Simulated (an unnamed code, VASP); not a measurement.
This is a calculation of NiMoIrPdW for the unnamed code.

The input input.yaml:

```yaml
crystal:
  lattice:
    - [-1.37004, 1.37004, 9.71647]
    - [1.37004, -1.37004, 9.71647]
    - [1.37004, 1.37004, -9.71647]
  atoms:
    - { symbol: Ni, position: [0.19862, 0.19862, 0.0], spin: 1.0 }
    - { symbol: Mo, position: [0.60922, 0.60922, 0.0], spin: 1.0 }
    - { symbol: Pd, position: [0.7931, 0.7931, 0.0] }
    - { symbol: Ir, position: [0.39944, 0.39944, 0.0], spin: 0.6 }
    - { symbol: W, position: [0.99565, 0.99565, 0.0] }
kpoints:
  mp_grid: { grid: [9, 9, 9] }
scf:
  occupations: { method: fermi_dirac, width: 0.05 }
hamiltonian:
  xc: pbe
  pseudopotentials: { kind: all_electron, lapw: { basis_error: 0.002 } }
magnetization:
  spin_polarized: true
output:
  forces: true
  stress: true
  eigenvalues: true
```

Potentials or basis: all-electron LAPW, scalar-relativistic.

Command:

```console
$ dft run input.yaml --threads 8 --pin off --max-ram 24576MiB --backend cpu --events-out ev --progress --plain --runs-dir out
```

Question: Set up the same calculation for VASP 6.6.1. Potentials there: VASP PAW PBE potentials, release 64 (Ni, Mo_sv, Pd, Ir, W_sv).

Answer: As run (the cutoff follows the program's own potentials):

Contents of INCAR:

```
SYSTEM = NiMoIrPdW
PREC = Accurate
ENCUT = 520
EDIFF = 1E-6
ISMEAR = -1
SIGMA = 0.05
LREAL = .FALSE.
LASPH = .TRUE.
NELM = 150
ALGO = Fast
ISIF = 2
LWAVE = .FALSE.
LCHARG = .TRUE.
ISPIN = 2
MAGMOM = 1 1 0 0.6 0
LORBIT = 11
LMAXMIX = 4
GGA = PE
LELF = .TRUE.
LVHAR = .TRUE.
NBANDS = 40
```

Contents of KPOINTS:

```
Automatic mesh
0
G
  9 9 9
  0 0 0
```

Contents of POSCAR:

```
NiMoIrPdW
1.0
   -1.3700400000      1.3700400000      9.7164700000
    1.3700400000     -1.3700400000      9.7164700000
    1.3700400000      1.3700400000     -9.7164700000
Ni Mo Pd Ir W
1 1 1 1 1
Direct
    0.1986200000      0.1986200000      0.0000000000
    0.6092200000      0.6092200000      0.0000000000
    0.7931000000      0.7931000000      0.0000000000
    0.3994400000      0.3994400000      0.0000000000
    0.9956500000      0.9956500000      0.0000000000
```

Potentials or basis: VASP PAW PBE potentials, release 64 (Ni, Mo_sv, Pd, Ir, W_sv).

Launch:

```console
$ cat potpaw_PBE.64/Ni/POTCAR potpaw_PBE.64/Mo_sv/POTCAR potpaw_PBE.64/Pd/POTCAR potpaw_PBE.64/Ir/POTCAR potpaw_PBE.64/W_sv/POTCAR > POTCAR
$ mpirun -np 1 vasp_std > vasp.out
```

Both were run:

|  | VASP | unnamed code | unnamed code less VASP |
| --- | --- | --- | --- |
| gap on the k mesh at the Fermi level (eV) | none | none | - |
| pressure (GPa) | 0.5 | 0.1 | -0.33 |
| traceless stress, the component that is largest in VASP (GPa) | -0.81 | -0.80 | +0.011 |
| rms of the force components (eV/Å) | 0.044 | 0.055 | +0.0109 |
| net moment per atom (μB) | 0.00 | 0.00 | 0.000 |

Atom by atom the forces differ by 0.017 eV/Å (rms over components). A gap of «none» marks a metal or a gap that the smearing closes. The unnamed code ran all-electron here, and VASP with PAW potentials.

The k mesh is coarse, so the values compare programs but aren't converged. Neither program's run includes spin-orbit coupling. Noted on the unnamed code's run: the k mesh is thin for a metal, which can move the energy by tens of meV per atom.

Time and hardware:

|  | unnamed code | VASP |
| --- | --- | --- |
| wall time | 159 s | not given |
| run on | 8 threads | 1 core |
| processor | Arm Neoverse V2 | Intel Xeon 6975P-C (Granite Rapids) |
| launch command | `dft run input.yaml --threads 8 --pin off --max-ram 24576MiB --backend cpu --events-out ev --progress --plain --runs-dir out` | `mpirun -np 1 vasp_std > vasp.out` |

Each time is that of a single run on a host shared with other jobs, which can slow it. A time includes anything else that the run computed. The unnamed code was a development build. These times show the scale of the cost.
